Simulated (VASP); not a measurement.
Wanted: the native input for a VASP 6.6.1 run.

```yaml
Task: relaxation of cell and atoms
Functional: LDA
Potentials_or_basis: VASP PAW LDA potentials, release 64 (Tc_pv)
Cutoff: 600 eV
k_mesh: 7 × 7 × 7
Occupations: fermi-dirac, width 0.1 eV
Spin: no spin polarisation
Dipole_correction: no
Further_INCAR_settings: ALGO = Normal; EDIFF = 1e-07; IBRION = 2; EDIFFG = -0.01; NSW = 50; ISIF = 3
```

The structure of Tc lies in POSCAR:

```
Tc
1.0
    3.8500000000      0.0000000000      0.0000000000
    0.0000000000      3.8500000000      0.0000000000
    0.0000000000      0.0000000000      3.8500000000
Tc
4
Direct
    0.0000000000      0.0000000000      0.0000000000
    0.0000000000      0.5000000000      0.5000000000
    0.5000000000      0.0000000000      0.5000000000
    0.5000000000      0.5000000000      0.0000000000
```

This isn't the form of Tc at room conditions, which is hcp.

One way to write it, as run:

INCAR

```
SYSTEM = Tc
  PREC = Accurate
  ENCUT = 600
  EDIFF = 1E-7
  ISMEAR = -1
  SIGMA = 0.1
  LREAL = .FALSE.
  LASPH = .TRUE.
  NELM = 80
  ALGO = Normal
  ISIF = 3
  LWAVE = .FALSE.
  LCHARG = .FALSE.
  IBRION = 2
  NSW = 50
  EDIFFG = -0.01
```

KPOINTS

```
regular mesh
0
G
  7 7 7
  0 0 0
```

Potentials or basis: VASP PAW LDA potentials, release 64 (Tc_pv).

Launch:

```bash
$ cat potpaw_LDA.64/Tc_pv/POTCAR > POTCAR
$ mpirun -np 1 vasp_std > vasp.out
```

It gave:

```
Relaxed volume                        : 13.86 Å³/atom
Relaxed cell                          : a = 3.813 Å, b = 3.813 Å, c = 3.813 Å, α = 90.00°, β = 90.00°, γ = 90.00°
Space group after relaxing (to 0.1 Å) : Fm-3m (No. 225)
Energy gained by relaxing             : 12.3 meV/atom
Ionic steps                           : 4
Pressure after relaxing               : 0.0 GPa
Band gap on the k mesh                : zero (bands 26 and 27 overlap by 3.88 eV)
```

It took 41 s on 1 thread of Intel(R) Xeon(R) 6975P-C (Granite Rapids), with other jobs on the host, peak memory 0.17 GiB.
